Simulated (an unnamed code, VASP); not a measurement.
One calculation of Al3C, two programs

```
Al C
1.0
     4.31912    0.00000    0.00000
    -2.15956    3.74047    0.00000
     0.00000    0.00000    7.54561
Al C
6 2
Direct
  0.00000 0.00000 0.25000
  0.00000 0.00000 0.75000
  0.33333 0.66667 0.58330
  0.66667 0.33333 0.08330
  0.33333 0.66667 0.91670
  0.66667 0.33333 0.41670
  0.33333 0.66667 0.25000
  0.66667 0.33333 0.75000
```

Alike in both runs: task relaxation of cell and atoms; functional PBE; k mesh 6 × 6 × 2; occupations gaussian, width 0.1 eV; no spin polarisation.

```csv
,VASP,unnamed code
version,VASP 6.6.1,unnamed code
potentials or method,"VASP PAW PBE potentials, release 64 (Al, C), cutoff 600 eV","scalar-relativistic, plane waves, PAW"
valence electrons in the cell,26,26
```

The unnamed code gave:

- gap on the k mesh at the Fermi level, each at its own relaxed structure (eV): none
- relaxed volume (Å³/atom): 14.64
- relaxed cell length with the largest relative difference (Å): 6.379

What did VASP give for the same quantities?

gap on the k mesh at the Fermi level, each at its own relaxed structure (eV): none; relaxed volume (Å³/atom): 14.26; relaxed cell length with the largest relative difference (Å): 6.603.

A gap of «none» marks a metal or a gap that the smearing closes.

The k mesh is coarse, so the values compare programs but aren't converged.

Cost of the runs:

- unnamed code: 45 s of wall time on 1 thread of an Arm Neoverse V1, started by `dft run input.yaml --threads 1 --pin off --max-ram 2560MiB --backend cpu --events-out ev --progress --plain --runs-dir out`.

Each time is that of a single run on a shared host, so it is rough. The unnamed code's time covers its whole relaxation, of 16 steps. The unnamed code was a development build.
